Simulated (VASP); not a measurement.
Write the native input for VASP 6.6.1 that does the following.

| Quantity | Value |
| --- | --- |
| Task | single point |
| Functional | PBEsol |
| Potentials or basis | VASP PAW PBE potentials, release 64 (Cr_pv) |
| Cutoff | 520 eV |
| k mesh | 24 × 24 × 24 |
| Occupations | gaussian, width 0.15 eV |
| Spin | no spin polarisation |
| Dipole correction | no |
| Further INCAR settings | ALGO = Normal; EDIFF = 1e-06; NBANDS = 12 |

The structure of Cr lies in POSCAR:

```
Cr
1.0
   -1.4059012500      1.4059012500      1.4059012500
    1.4059012500     -1.4059012500      1.4059012500
    1.4059012500      1.4059012500     -1.4059012500
Cr
1
Direct
    0.0000000000      0.0000000000      0.0000000000
```

This cell differs from its parent crystal: strain -0.025 along x and y, -0.025 along z.

The input as run:

INCAR

```
SYSTEM = Cr
PREC     = Accurate       ! precision mode
ENCUT    = 520            ! plane-wave cutoff, eV
EDIFF    = 1E-6           ! SCF threshold, eV
ISMEAR   = 0              ! smearing method
SIGMA    = 0.15           ! smearing width, eV
LREAL    = .FALSE.        ! projectors in reciprocal space
LASPH    = .TRUE.         ! aspherical terms in the spheres
NELM     = 80             ! most SCF steps
ALGO     = Normal         ! electronic algorithm
ISIF     = 2              ! what is computed and relaxed
LWAVE    = .FALSE.        ! write WAVECAR
LCHARG   = .FALSE.        ! write CHGCAR
GGA      = PS             ! functional
NBANDS   = 12             ! bands
```

KPOINTS

```
Automatic mesh
0
G
  24 24 24
  0 0 0
```

Potentials or basis: VASP PAW PBE potentials, release 64 (Cr_pv).

Command:

```console
$ cat potpaw_PBE.64/Cr_pv/POTCAR > POTCAR
$ mpirun -np 1 vasp_std > vasp.out
```

Results of the run:

```yaml
Pressure: 0.2 GPa
Band_gap_on_the_k_mesh: zero (band 6 reaches 13.98 eV, above the bottom of band 7 at 10.42 eV)
```

Caveat: the cell differs from its parent crystal (strain -0.025 along x and y, -0.025 along z); the PAW data sets were made with another functional, which shifts forces and pressure a little; the run has no spin polarisation.

Wall time 46 s on 1 thread of Intel(R) Xeon(R) Platinum 8375C CPU @ 2.90GHz (Ice Lake), on a shared host, peak memory 0.16 GiB.
